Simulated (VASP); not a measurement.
# RbTlS: single point with PBE

Crystal: RbTlS.

```
Rb Tl S
1.0
     4.45116    0.00000    0.00000
    -2.22558    3.85481    0.00000
     0.00000    0.00000    6.35910
Rb Tl S
1 1 1
Direct
  0.66667 0.33333 0.39015
  0.33333 0.66667 0.91504
  0.00000 0.00000 0.69481
```

The cell was generated, and may not be a known phase.

```
Program                : VASP 6.6.1
Task                   : single point
Functional             : PBE
Potentials or basis    : VASP PAW PBE potentials, release 64 (Rb_sv, Tl_d, S)
Cutoff                 : 500 eV
k mesh                 : 6 × 6 × 4
Occupations            : gaussian, width 0.1 eV
Spin                   : no spin polarisation
Dipole correction      : no
Further INCAR settings : ALGO = Normal; EDIFF = 1e-06; NBANDS = 21
```

```json
{
 "Pressure": "0.0 GPa",
 "Largest force": "0.007 eV/Å",
 "Band gap on the k mesh": "1.53 eV (least direct gap 1.67 eV)"
}
```

Forces in eV/Å, atoms in the order of the input:
```
Rb   0.000  0.000 -0.003
Tl   0.000  0.000  0.007
S    0.000  0.000 -0.004
```

Levels at points of the mesh, in eV from the valence-band top:
```
           k point  band 12  band 13  band 14  band 15  band 16  band 17
(0.00, 0.00, 0.00)    -0.70    -0.63    -0.63     2.32     4.65     5.04
(0.50, 0.00, 0.00)    -1.60    -1.06    -0.30     2.36     3.54     4.08
(0.00, 0.00, 0.50)    -0.60    -0.60    -0.14     1.53     4.69     4.69
(0.50, 0.00, 0.50)    -1.52    -1.12    -0.62     2.60     3.56     5.12
```

Run time: 58 s on 1 thread of Intel Xeon 8481C, with other jobs on the host, peak memory 0.24 GiB.

Caveat: spin-orbit coupling is left out, which moves the levels of the heavy elements. A k mesh can miss the band edges.
